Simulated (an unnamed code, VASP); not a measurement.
# One calculation of NaCl, two programs

INCAR

```
SYSTEM = NaCl
PREC = Accurate
ENCUT = 520
EDIFF = 1E-7
ISMEAR = -1
SIGMA = 0.02
LREAL = .False.
LASPH = .True.
NELM = 100
ALGO = Normal
ISIF = 2
LWAVE = .False.
LCHARG = .False.
GGA = PE
NBANDS = 14
```

The input KPOINTS:

```
Automatic mesh
0
Gamma
  8 8 8
  0 0 0
```

The input POSCAR:

```
NaCl
1.0
    0.0000000000      2.6497027965      2.8027319616
    2.8027319616      0.0000000000      2.8027319616
    2.8027319616      2.6497027965      0.0000000000
Na Cl
1 1
Direct
    0.0000000000      0.0000000000      0.0000000000
    0.5000000000      0.5000000000      0.5000000000
```

Input for the unnamed code:

```yaml
crystal:
  lattice:
    - [0.0, 2.6497027965, 2.8027319616]
    - [2.8027319616, 0.0, 2.8027319616]
    - [2.8027319616, 2.6497027965, 0.0]
  atoms:
    - { symbol: Na, position: [0.0, 0.0, 0.0] }
    - { symbol: Cl, position: [0.5, 0.5, 0.5] }
kpoints:
  mp_grid: { grid: [8, 8, 8] }
  band_path:
    path:
      - [0.0, 0.0, 0.0]
      - [0.5, 0.0, 0.5]
      - [0.625, 0.25, 0.625]
      - [0.375, 0.375, 0.75]
      - [0.5, 0.5, 0.5]
      - [0.5, 0.25, 0.75]
    npoints: 1
hamiltonian:
  xc: pbe
scf:
  occupations: { method: fermi_dirac, width: 0.02 }
  n_extra_bands: 4
output:
  forces: true
  stress: true
  eigenvalues: true
  write_density: true
  write_potential: true
  elf: true
  volumetric_format: npy
```

Change from the starting cell: uniaxial_y strain -5.5%.

Alike in both runs: task single point; functional PBE; k mesh 8 × 8 × 8; occupations fermi-dirac, width 0.02 eV; no spin polarisation.

|  | VASP | unnamed code |
| --- | --- | --- |
| version | VASP 6.6.1 | unnamed code |
| potentials or method | VASP PAW PBE potentials, release 64 (Na_pv, Cl) | plane waves, PAW |
| plane-wave cutoff (eV) | 520 | 420 |
| valence electrons in the cell | 14 | 16 |

The unnamed code gave:

```
gap on the k mesh at the Fermi level (eV)                     : 5.40
pressure (GPa)                                                : 3.4
traceless stress, the component that is largest in VASP (GPa) : 2.57
```

Problem. Estimate VASP's values.

Solution. gap on the k mesh at the Fermi level (eV): 5.40; pressure (GPa): 3.4; traceless stress, the component that is largest in VASP (GPa): 2.60.

With one functional, cell and mesh, what is left measures potentials, basis and numerics. VASP's potentials hold 14 valence electrons a cell and the unnamed code's 16, so a difference there can come from the potentials and not from the codes.

How long it took:

|  | unnamed code | VASP |
| --- | --- | --- |
| wall time | 1.2 s | not given |
| run on | 4 threads | 1 core |
| processor | Arm Neoverse N1 | Intel Xeon Platinum 8259CL (Skylake/Cascade Lake) |
| launch command | `dft run input.yaml --threads 4 --pin off --max-ram 5529MiB --backend cpu --events-out ev --progress --plain --runs-dir out` | `mpirun -np 1 vasp_std > vasp.out` |

Each run was timed once on a shared host, so it is rough. A run may also have computed things that aren't shown. The unnamed code was a development build. These times show the scale of the cost.
